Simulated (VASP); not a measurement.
# Al4GaRu2 (C2/m) in VASP: further runs

Al4GaRu2 is run at these levels: PBE; tasks: single point.

Program: VASP 6.6.1. These are calculated values, not measurements. Logs are shortened: lines on timing, memory, paths and dates and some standing lists are left out, and cuts for length are marked.

## (1) The cell of the first run

Symmetry: C2/m, No. 12, monoclinic system. The conventional cell has a = 6.740 Å, b = 7.531 Å, c = 4.382 Å, α = 90.00°, β = 93.05°, γ = 90.00°. Al (site symmetry 1) has 4 Ru at 2.58 to 2.66 Å and 7 Al at 2.60 to 3.51 Å and 2 Ga at 2.81 to 2.96 Å within 3.6 Å. Within 3.2 Å of Ga (site symmetry 2/m) lie 2 Ru at 2.46 Å and 8 Al at 2.81 to 2.96 Å. Within 3.2 Å of Ru (site symmetry m) lie 1 Ga at 2.46 Å and 8 Al at 2.58 to 2.66 Å and 2 Ru at 3.06 to 3.13 Å.

## (2) Single point, PBE

File INCAR:

```
  PREC = Accurate
  ENCUT = 520
  EDIFF = 1E-6
  ISMEAR = 0
  SIGMA = 0.1
  LREAL = False
  LASPH = True
  NELM = 100
  ALGO = Fast
  ISIF = 2
  LWAVE = False
  LCHARG = False
  GGA = PE
  NBANDS = 36
```

File KPOINTS:

```
Automatic mesh
0
Gamma
  6 6 8
```

File POSCAR:

```
Al4GaRu2
1.0
    3.3697595134     -3.7655362515     -0.0049414449
    3.3697595134      3.7655362515     -0.0049414449
   -0.2268820457      0.0000000000      4.3766094930
Al Ga Ru
4 1 2
Direct
    0.3446566195      0.9746584130      0.2560838253
    0.6553433805      0.0253415870      0.7439161747
    0.0253415870      0.6553433805      0.7439161747
    0.9746584130      0.3446566195      0.2560838253
    0.5000000000      0.5000000000      0.0000000000
    0.8373383516      0.8373383516      0.2423383515
    0.1626616484      0.1626616484      0.7576616485
```

Potentials or basis: VASP PAW PBE potentials, release 64 (Al, Ga_d, Ru_pv).

Run with:

```sh
$ cat potpaw_PBE.64/Al/POTCAR potpaw_PBE.64/Ga_d/POTCAR potpaw_PBE.64/Ru_pv/POTCAR > POTCAR
$ mpirun -np 1 vasp_std > vasp.out
```

OUTCAR:

```text
PREC = Accurate
   ENCUT = 520
   EDIFF = 1E-6
   ISMEAR = 0
   LREAL = False
   LASPH = True
   NELM = 100
   ISIF = 2
   GGA = PE

 ion  position               nearest neighbor table
   1  0.345  0.975  0.256-   6 2.58   7 2.59   2 2.60   7 2.60   6 2.66   4 2.79   2 2.79   5 2.81
                             5 2.96   3 3.03   3 3.11
   2  0.655  0.025  0.744-   7 2.58   6 2.59   1 2.60   6 2.60   7 2.66   3 2.79   1 2.79   5 2.81
                             5 2.96   4 3.03   4 3.11
   3  0.025  0.655  0.744-   7 2.58   6 2.59   4 2.60   6 2.60   7 2.66   2 2.79   4 2.79   5 2.81
                             5 2.96   1 3.03   1 3.11
   4  0.975  0.345  0.256-   6 2.58   7 2.59   3 2.60   7 2.60   6 2.66   1 2.79   3 2.79   5 2.81
                             5 2.96   2 3.03   2 3.11
   5  0.500  0.500  0.000-   6 2.46   7 2.46   3 2.81   4 2.81   1 2.81   2 2.81   3 2.96   2 2.96
                             1 2.96   4 2.96
   6  0.837  0.837  0.242-   5 2.46   4 2.58   1 2.58   3 2.59   2 2.59   3 2.60   2 2.60   4 2.66
                             1 2.66   7 3.06   7 3.13
   7  0.163  0.163  0.758-   5 2.46   3 2.58   2 2.58   4 2.59   1 2.59   1 2.60   4 2.60   2 2.66
                             3 2.66   6 3.06   6 3.13

  LATTYP: Found a base centered monoclinic cell.
 ALAT       =     6.7395262730
 B/A-ratio  =     1.1174483484
 C/A-ratio  =     0.6502662229
 COS(beta)  =    -0.0532345517

  Lattice vectors:

 A1 = (   3.3697595134,  -3.7655362515,  -0.0049414449)
 A2 = (   3.3697595134,   3.7655362515,  -0.0049414449)
 A3 = (  -0.2268820457,   0.0000000000,   4.3766094930)

Analysis of symmetry for initial positions (statically):
=====================================================================
 Subroutine PRICEL returns:
 Original cell was already a primitive cell.

 Routine SETGRP: Setting up the symmetry group for a
 base centered monoclinic supercell.

 Subroutine GETGRP returns: Found  4 space group operations
 (whereof  4 operations were pure point group operations)
 out of a pool of  4 trial point group operations.

The static configuration has the point symmetry C_2h.

Analysis of symmetry for dynamics (positions and initial velocities):
=====================================================================
 Subroutine PRICEL returns:
 Original cell was already a primitive cell.

 Routine SETGRP: Setting up the symmetry group for a
 base centered monoclinic supercell.

 Subroutine GETGRP returns: Found  4 space group operations
 (whereof  4 operations were pure point group operations)
 out of a pool of  4 trial point group operations.

The dynamic configuration has the point symmetry C_2h.

 Subroutine INISYM returns: Found  4 space group operations
 (whereof  4 operations are pure point group operations),
 and found     1 'primitive' translations

----------------------------------------------------------------------------------------

                                     Primitive cell

  volume of cell :     111.0607

  direct lattice vectors                    reciprocal lattice vectors
     3.369759513 -3.765536251 -0.004941445     0.148389821 -0.132783212  0.007692481
     3.369759513  3.765536251 -0.004941445     0.148389821  0.132783212  0.007692481
    -0.226882046  0.000000000  4.376609493     0.000335081  0.000000000  0.228504742

  length of vectors
     5.053173939  5.053173939  4.382486294     0.199273919  0.199273919  0.228504988

  position of ions in fractional coordinates (direct lattice)
     0.344656620  0.974658413  0.256083825
     0.655343380  0.025341587  0.743916175
     0.025341587  0.655343380  0.743916175
     0.974658413  0.344656620  0.256083825
     0.500000000  0.500000000  0.000000000
     0.837338352  0.837338352  0.242338352
     0.162661648  0.162661648  0.757661648

  ion indices of the primitive-cell ions
   primitive index   ion index
                 1           1
                 2           2
                 3           3
                 4           4
                 5           5
                 6           6
                 7           7

----------------------------------------------------------------------------------------

 KPOINTS: Automatic mesh

Automatic generation of k-mesh.
 Grid dimensions read from file:
 generate k-points for:    6    6    8

 Generating k-lattice:

  Cartesian coordinates                     Fractional coordinates (reciprocal lattice)
     0.024731637 -0.022130535  0.001282080     0.166666667 -0.000000000  0.000000000
     0.024731637  0.022130535  0.001282080    -0.000000000  0.166666667  0.000000000
     0.000041885  0.000000000  0.028563093     0.000000000  0.000000000  0.125000000

  Length of vectors
     0.033212320  0.033212320  0.028563123

  Shift w.r.t. Gamma in fractional coordinates (k-lattice)
     0.000000000  0.000000000  0.000000000

 Subroutine IBZKPT returns following result:
 ===========================================

 Found     89 irreducible k-points:

 Following reciprocal coordinates:
            Coordinates               Weight
  0.000000  0.000000  0.000000      1.000000
  0.166667  0.000000 -0.000000      4.000000
  0.333333  0.000000 -0.000000      4.000000
  0.500000 -0.000000  0.000000      2.000000
  0.166667  0.166667 -0.000000      2.000000
  0.333333  0.166667  0.000000      4.000000
[... 16 lines left out ...]
 -0.333333  0.166667  0.125000      4.000000
 -0.166667  0.166667  0.125000      4.000000
 [... further k-points ...]
   k-points           NKPTS =     89   k-points in BZ     NKDIM =     89   number of bands    NBANDS=     36
   number of dos      NEDOS =    301   number of ions     NIONS =      7
   total plane-waves  NPLWV =  57600
   dimension x,y,z NGX =    40 NGY =   40 NGZ =   36
   dimension x,y,z NGXF=    80 NGYF=   80 NGZF=   72
   ions per type =               4   1   2
   NGX,Y,Z   is equivalent  to a cutoff of  13.16, 13.16, 13.66 a.u.
   NGXF,Y,Z  is equivalent  to a cutoff of  26.32, 26.32, 27.31 a.u.
 SYSTEM =  unknown system
   PREC   = accura    normal or accurate (medium, high low for compatibility)
   ISTART =      0    job   : 0-new  1-cont  2-samecut
   ICHARG =      2    charge: 1-file 2-atom 10-const
   ISPIN  =      1    spin polarized calculation?
   LNONCOLLINEAR =      F non collinear calculations
   LSORBIT =      F    spin-orbit coupling
   LASPH  =      T    aspherical Exc in radial PAW
   ENCUT  =  520.0 eV  38.22 Ry    6.18 a.u.   9.40  9.40  8.15*2*pi/ulx,y,z
   NELM   =    100;   NELMIN=  2; NELMDL= -5     # of ELM steps
   EDIFF  = 0.1E-05   stopping-criterion for ELM
   LREAL  =      F    real-space projection
   EDIFFG = 0.1E-04   stopping-criterion for IOM
   NSW    =      0    number of steps for IOM
   IBRION =     -1    ionic relax: 0-MD 1-quasi-New 2-CG
   NFREE  =      0    steps in history (QN), initial steepest desc. (CG)
   ISIF   =      2    stress and relaxation
   ISYM   =      2    0-nonsym 1-usesym 2-fastsym
   POTIM  = 0.5000    time-step for ionic-motion
   TEBEG  =    0.0;   TEEND  =   0.0 temperature during run
   PSTRESS=    0.0 pullay stress
   NELECT =      53.0000    total number of electrons
   NUPDOWN=      -1.0000    fix difference up-down
   EMIN   =  10.00;   EMAX   =-10.00  energy-range for DOS
   EFERMI =   0.00;   METHOD = LEGACY
   ISMEAR =     0;   SIGMA  =   0.10  broadening in eV -4-tet -1-fermi 0-gaus
   EFERMI_NEDOS =   21; number of points for ismear=-14 and -15
   IALGO  =     68    algorithm
   IMIX   =      4    mixing-type and parameters
     AMIX     =   0.40;   BMIX     =  1.00
     AMIX_MAG =   1.60;   BMIX_MAG =  1.00
  volume/ion in A,a.u.               =      15.87       107.07
  Fermi-wavevector in a.u.,A,eV,Ry     =   1.279322  2.417568 22.268184  1.636665
  Thomas-Fermi vector in A             =   2.411814
   LORBIT       =      0    0 simple, 1 ext, 2 COOP (PROOUT), +10 PAW based schemes
   GGA     = PE    functional components
   LHFCALC =     F    Hartree Fock is set to
   AEXX    =    0.0000 exact exchange contribution
   IVDW    =     0    specifies the selected vdW correction
   LEPSILON=     F    determine dielectric tensor
   LRPA    =     F    only Hartree local field effects (RPA)
 non-spin polarized calculation
 RMM-DIIS sequential band-by-band and
 Gauss-broadening in eV      SIGMA  =   0.10
  energy-cutoff  :      520.00
  volume of cell :      111.06
 maximum number of plane-waves:      3010
 NGX is ok and might be reduce to    40

 number of electron      53.0000005 magnetization

 Free energy of the ion-electron system (eV)
  ---------------------------------------------------
  ext. energy  EPLUGINS =         0.00000000
  ---------------------------------------------------
  free energy    TOTEN  =       -40.08940656 eV

  energy without entropy =      -40.08205846  energy(sigma->0) =      -40.08573251

 E-fermi :   8.3697     XC(G=0): -11.2112

 val. band max:        8.3355342930   @ k =  -0.1667  -0.3333   0.2500
 cond. band min:       8.3927699763   @ k =   0.3333   0.3333   0.2500
 fundamental gap:      0.0572356833
 Fermi energy:         8.3697222003

 k-point     1 :       0.0000    0.0000    0.0000
  band No.  band energies     occupation
      1     -34.0048      2.00000
      2     -33.9329      2.00000
      3     -33.8156      2.00000
      4     -33.8055      2.00000
      5     -33.8032      2.00000
      6     -33.7484      2.00000
[... 28 lines left out ...]
     35      13.2456      0.00000
     36      13.8885      0.00000

 k-point     2 :       0.1667    0.0000   -0.0000
  band No.  band energies     occupation
      1     -34.0046      2.00000
      2     -33.9333      2.00000
      3     -33.8160      2.00000
      4     -33.8054      2.00000
      5     -33.8030      2.00000
      6     -33.7484      2.00000
[... 28 lines left out ...]
     35      13.4279      0.00000
     36      13.9539      0.00000
[... 817 lines left out ...]
     35      13.3565      0.00000
     36      14.2425      0.00000

 k-point    24 :      -0.1667    0.1667    0.1250
  band No.  band energies     occupation
      1     -34.0050      2.00000
      2     -33.9339      2.00000
      3     -33.8158      2.00000
      4     -33.8051      2.00000
      5     -33.8032      2.00000
      6     -33.7485      2.00000
[... 28 lines left out ...]
     35      13.5772      0.00000
     36      13.7683      0.00000

 [... further k-points ...]

------------------------ aborting loop because EDIFF is reached ----------------------------------------

  FORCE on cell =-STRESS in cart. coord.  units (eV):
  Direction    XX          YY          ZZ          XY          YZ          ZX
  --------------------------------------------------------------------------------------
  -------------------------------------------------------------------------------------
  Total        0.0882513     -0.0009512      0.0314624      0.0000000      0.0000000      0.0426440
  in kB        1.2731249     -0.0137214      0.4538811      0.0000000      0.0000000      0.6151888
  external PRESSURE =       0.5710948 kB  Pullay stress =       0.0000000 kB

 VOLUME and BASIS-vectors are now :
 -----------------------------------------------------------------------------
  energy-cutoff  :      520.00
  volume of cell :      111.06
      direct lattice vectors                 reciprocal lattice vectors
     3.369759513 -3.765536251 -0.004941445     0.148389821 -0.132783212  0.007692481
     3.369759513  3.765536251 -0.004941445     0.148389821  0.132783212  0.007692481
    -0.226882046  0.000000000  4.376609493     0.000335081  0.000000000  0.228504742

 POSITION                                       TOTAL-FORCE (eV/Angst)
 -----------------------------------------------------------------------------------
      4.38767      2.37229      1.11426         0.000158     -0.001858     -0.000209
      2.12496     -2.37229      3.25247        -0.000158      0.001858      0.000209
      2.12496      2.37229      3.25247        -0.000158     -0.001858      0.000209
      4.38767     -2.37229      1.11426         0.000158      0.001858     -0.000209
      3.36976      0.00000     -0.00494         0.000000      0.000000     -0.000000
      5.58828      0.00000      1.05235         0.018294      0.000000      0.007773
      0.92436      0.00000      3.31438        -0.018294      0.000000     -0.007773
 -----------------------------------------------------------------------------------
    total drift:                               -0.000000      0.000000      0.000000

  FREE ENERGIE OF THE ION-ELECTRON SYSTEM (eV)
  ---------------------------------------------------
  free  energy   TOTEN  =       -40.0894065632 eV

  energy  without entropy=      -40.0820584597  energy(sigma->0) =      -40.08573251
```

It took 3.5 min on 1 thread of Intel Xeon 6975P-C (Granite Rapids), shared host; peak memory 0.46 GiB.

What came out:

```yaml
Free_energy: -40.0894 eV
Pressure: 0.1 GPa
Largest_force: 0.020 eV/Å
Band_gap_on_the_k_mesh: zero (an odd number of electrons rules out a gap without spin polarisation)
```

Forces on the atoms (eV/Å):
```
Al   0.000 -0.002  0.000
Al   0.000  0.002  0.000
Al   0.000 -0.002  0.000
Al   0.000  0.002  0.000
Ga   0.000  0.000  0.000
Ru   0.018  0.000  0.008
Ru  -0.018  0.000 -0.008
```

Stress tensor (GPa, compression positive):
```
0.13 0.00 0.06
0.00 0.00 0.00
0.06 0.00 0.05
```

## (3) Single point, PBE (17.45 Å³/atom)

This run uses another cell than the first one, of 17.45 Å³/atom.

File INCAR:

```
SYSTEM = Al4GaRu2
ALGO = Fast
EDIFF = 1E-6
ENCUT = 520
GGA = PE
ISIF = 2
ISMEAR = 0
LASPH = .TRUE.
LCHARG = .TRUE.
LELF = .TRUE.
LREAL = .FALSE.
LVHAR = .TRUE.
LWAVE = .FALSE.
NBANDS = 36
NELM = 60
PREC = Accurate
SIGMA = 0.1
```

File KPOINTS:

```
k-points
0
G
  6 6 8
  0 0 0
```

File POSCAR:

```
Al4GaRu2
1.0
    3.4930042524     -3.8864571587     -0.0558893730
    3.4930042524      3.8864571587     -0.0558893730
   -0.3011822946      0.0000000000      4.5043807104
Al Ga Ru
4 1 2
Direct
    0.3415101610      0.9793536078      0.2565814970
    0.6584898390      0.0206463922      0.7434185030
    0.0206463922      0.6584898390      0.7434185030
    0.9793536078      0.3415101610      0.2565814970
    0.5000000000      0.5000000000      0.0000000000
    0.8372380274      0.8372380274      0.2358558349
    0.1627619726      0.1627619726      0.7641441651
```

Potentials or basis: VASP PAW PBE potentials, release 64 (Al, Ga_d, Ru_pv).

Run with:

```sh
$ cat potpaw_PBE.64/Al/POTCAR potpaw_PBE.64/Ga_d/POTCAR potpaw_PBE.64/Ru_pv/POTCAR > POTCAR
$ mpirun -np 1 vasp_std > vasp.out
```

It took 3.7 min on 1 thread of Intel Xeon 6975P-C (Granite Rapids), shared host; peak memory 0.48 GiB.

The run converged. Its results:

```
Free energy            : -39.7178 eV
Pressure               : -9.8 GPa
Largest force          : 0.019 eV/Å
Band gap on the k mesh : zero (an odd number of electrons rules out a gap without spin polarisation)
```

Forces on the atoms (eV/Å):
```
Al   0.006 -0.003  0.000
Al  -0.006  0.003  0.000
Al  -0.006 -0.003  0.000
Al   0.006  0.003  0.000
Ga   0.000  0.000  0.000
Ru   0.012  0.000  0.014
Ru  -0.012  0.000 -0.014
```

Levels at points of the mesh, in eV from the Fermi level:
| k point | band 24 | band 25 | band 26 | band 27 | band 28 | band 29 | band 30 | band 31 |
| --- | --- | --- | --- | --- | --- | --- | --- | --- |
| (0.00, 0.00, 0.00) | -1.18 | -0.78 | -0.75 | 0.07 | 0.24 | 1.32 | 3.12 | 3.38 |
| (0.50, 0.00, 0.00) | -1.18 | -0.93 | -0.46 | 0.19 | 1.33 | 1.56 | 2.19 | 2.85 |
| (0.50, 0.50, 0.00) | -1.34 | -1.13 | 0.74 | 0.98 | 1.03 | 1.66 | 2.27 | 2.88 |
| (0.00, 0.00, 0.50) | -1.56 | -1.36 | -1.15 | -1.03 | 0.81 | 1.62 | 1.98 | 2.19 |
| (0.50, 0.00, 0.50) | -1.57 | -1.25 | -0.78 | -0.66 | 0.87 | 1.65 | 2.20 | 2.34 |
| (0.50, 0.50, 0.50) | -1.62 | -1.50 | -0.76 | -0.57 | 0.69 | 0.80 | 3.39 | 4.53 |

Caveat: the cell stands under tension.

The gap in the log of VASP goes by the Fermi energy; the results here count the filled bands.